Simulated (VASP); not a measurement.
TiHSe2: single point with PBE+D3(BJ)

The system is TiHSe2, a slab with vacuum.

```
CELL_PARAMETERS angstrom
3.48411 0.00000 0.00000
-1.74205 3.01732 0.00000
0.00000 0.00000 20.12850
ATOMIC_POSITIONS crystal
Ti 0.00000 0.00000 0.27644
Se 0.33333 0.66667 0.35415
Se 0.66667 0.33333 0.19872
H 0.66667 0.33333 0.41277
```

```
Program             : VASP 6.6.1
Task                : single point
Functional          : PBE
Dispersion          : D3(BJ)
Potentials or basis : VASP PAW PBE potentials, release 64 (Ti_sv, Se, H)
Cutoff              : 400 eV
k mesh              : 9 × 9 × 1
Occupations         : gaussian, width 0.1 eV
Spin                : collinear spin
Starting moments    : [0.0, 0.0, 0.0, 1.0] μB
```

```yaml
Largest_force: 0.902 eV/Å
Net_moment: 0.93 μB per cell
Site_moments: Ti +0.33; Se -0.02, -0.01; H +0.24 μB
Valence_electrons_inside_the_program's_atomic_spheres: Ti 10.21; Se 3.86, 3.87; H 0.39
Dispersion_energy_per_atom: -0.263 eV
```

Forces on the atoms (eV/Å):
```
Ti   0.000  0.000 -0.827
Se   0.000  0.000  0.902
Se   0.000  0.000  0.156
H    0.000  0.000 -0.231
```

Levels at points of the mesh, in eV from the Fermi level:
Spin up:
```
           k point  band 10  band 11  band 12  band 13  band 14  band 15  band 16  band 17
(0.00, 0.00, 0.00)    -2.30     0.12     0.33     0.33     0.37     0.37     1.39     3.38
```
Spin down:
| k point | band 8 | band 9 | band 10 | band 11 | band 12 | band 13 | band 14 | band 15 | band 16 | band 17 |
| --- | --- | --- | --- | --- | --- | --- | --- | --- | --- | --- |
| (0.00, 0.00, 0.00) | -2.38 | -2.17 | -2.17 | 0.33 | 0.33 | 0.67 | 0.67 | 0.68 | 2.47 | 3.49 |

It took 4.7 min on 1 thread of Intel Xeon 8259CL, on a shared host, peak memory 0.37 GiB.
